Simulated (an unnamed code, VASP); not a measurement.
## One calculation of ZrTi3C2, two programs

Contents of INCAR:

```
SYSTEM = ZrTi3C2
PREC     = Accurate       ! precision mode
ENCUT    = 600            ! plane-wave cutoff, eV
EDIFF    = 1E-7           ! SCF threshold, eV
ISMEAR   = 0              ! smearing method
SIGMA    = 0.1            ! smearing width, eV
LREAL    = .False.        ! projectors in reciprocal space
LASPH    = .True.         ! aspherical terms in the spheres
NELM     = 100            ! most SCF steps
ALGO     = Normal         ! electronic algorithm
ISIF     = 3              ! what is computed and relaxed
LWAVE    = .False.        ! write WAVECAR
LCHARG   = .False.        ! write CHGCAR
GGA      = PE             ! functional
IBRION   = 2              ! ionic algorithm
NSW      = 100            ! ionic steps
EDIFFG   = -0.01          ! ionic threshold
```

The input KPOINTS:

```
Automatic mesh
0
Gamma
  10 10 8
  0 0 0
```

The input POSCAR:

```
ZrTi3C2
1.0
    4.3186519734      0.0000000000      0.0000000000
    0.0000000000      4.3186519734      0.0000000000
    0.0000000000      0.0000000000      4.4765621838
Zr Ti C
1 3 2
Direct
    0.0000000000      0.0000000000      0.0000000000
    0.0000000000      0.5000000000      0.5000000000
    0.5000000000      0.0000000000      0.5000000000
    0.5000000000      0.5000000000      0.0000000000
    0.0000000000      0.0000000000      0.5000000000
    0.5000000000      0.5000000000      0.5000000000
```

Input for the unnamed code:

```yaml
crystal:
  lattice:
    - [4.3186519734, 0.0, 0.0]
    - [0.0, 4.3186519734, 0.0]
    - [0.0, 0.0, 4.4765621838]
  atoms:
    - { symbol: Zr, position: [0.0, 0.0, 0.0] }
    - { symbol: Ti, position: [0.0, 0.5, 0.5] }
    - { symbol: Ti, position: [0.5, 0.0, 0.5] }
    - { symbol: Ti, position: [0.5, 0.5, 0.0] }
    - { symbol: C, position: [0.0, 0.0, 0.5] }
    - { symbol: C, position: [0.5, 0.5, 0.5] }
basis:
  ecutwfc: 420
kpoints:
  mp_grid: { grid: [10, 10, 8] }
hamiltonian:
  xc: pbe
scf:
  occupations: { method: gaussian, width: 0.1 }
output:
  forces: true
  stress: true
  eigenvalues: true
  write_density: true
  write_potential: true
  elf: true
  volumetric_format: npy
relax:
  adjacent_minimum: "off"
  f_tol: 0.01
  max_steps: 80
  cell: { stress_tol: 0.05 }
```

Alike in both runs: task relaxation of cell and atoms; functional PBE; k mesh 10 × 10 × 8; occupations gaussian, width 0.1 eV; no spin polarisation.

|  | VASP | unnamed code |
| --- | --- | --- |
| version | VASP 6.6.1 | unnamed code |
| potentials or method | VASP PAW PBE potentials, release 64 (Zr_sv, Ti_sv, C) | scalar-relativistic, plane waves, PAW |
| plane-wave cutoff (eV) | 600 | 420 |
| valence electrons in the cell | 56 | 56 |

|  | VASP | unnamed code | unnamed code less VASP |
| --- | --- | --- | --- |
| gap on the k mesh at the Fermi level, each at its own relaxed structure (eV) | none | none | - |
| relaxed volume (Å³/atom) | 13.91 | 13.90 | -0.005 |
| relaxed length of the cell vector where the two differ most in proportion (Å) | 4.323 | 4.322 | -0.0007 |

A gap of «none» marks a metal or a gap that the smearing closes.

Cost of the runs:

- unnamed code: 200 s of wall time on 1 thread of an Intel Xeon at 2.5 GHz (Skylake/Cascade Lake), started by `dft run input.yaml --threads 1 --pin off --max-ram 2560MiB --backend cpu --events-out ev --progress --plain --runs-dir out`.

Each run was timed once on a host shared with other jobs, which can slow it. The unnamed code's time covers its whole relaxation, of 5 steps. The unnamed code was a development build. These times show the scale of the cost.
